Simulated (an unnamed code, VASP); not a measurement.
**Hf: VASP beside the unnamed code**

```xyz
2
Lattice="3.1924 0.0000 0.0000 -1.5962 2.7647 0.0000 0.0000 0.0000 5.0450" Properties=species:S:1:pos:R:3 pbc="T T T"
Hf    0.0000    1.8431    1.2613
Hf    1.5962    0.9216    3.7838
```

Alike in both runs: task relaxation of cell and atoms; functional LDA; k mesh 12 × 12 × 8; occupations gaussian, width 0.1 eV; no spin polarisation.

|  | VASP | unnamed code |
| --- | --- | --- |
| version | VASP 6.6.1 | unnamed code |
| potentials or method | VASP PAW LDA potentials, release 64 (Hf_pv), cutoff 600 eV | scalar-relativistic, plane waves, PAW |
| valence electrons in the cell | 20 | 52 |

|  | VASP | unnamed code | unnamed code less VASP |
| --- | --- | --- | --- |
| gap on the k mesh at the Fermi level, each at its own relaxed structure (eV) | none | none | - |
| relaxed volume (Å³/atom) | 20.84 | 20.83 | -0.014 |
| relaxed cell length with the largest relative difference (Å) | 3.119 | 3.118 | -0.0011 |

LDA's correlation is that of Perdew and Zunger in VASP and of Perdew and Wang (1992) in the unnamed code. A gap of «none» marks a metal or a gap that the smearing closes. VASP's potentials hold 20 valence electrons a cell and the unnamed code's 52, so a difference there can come from the potentials and not from the codes.

Spin-orbit coupling is off throughout.

Time and hardware:

- unnamed code: 11 s of wall time on 4 threads of an Arm Neoverse V2, started by `dft run input.yaml --threads 4 --pin off --max-ram 10240MiB --backend cpu --events-out ev --progress --plain --runs-dir out`.

Each time is that of a single run on a host shared with other jobs, which can slow it. The unnamed code's time covers its whole relaxation, of 6 steps. The unnamed code was a development build. These times show the scale of the cost.
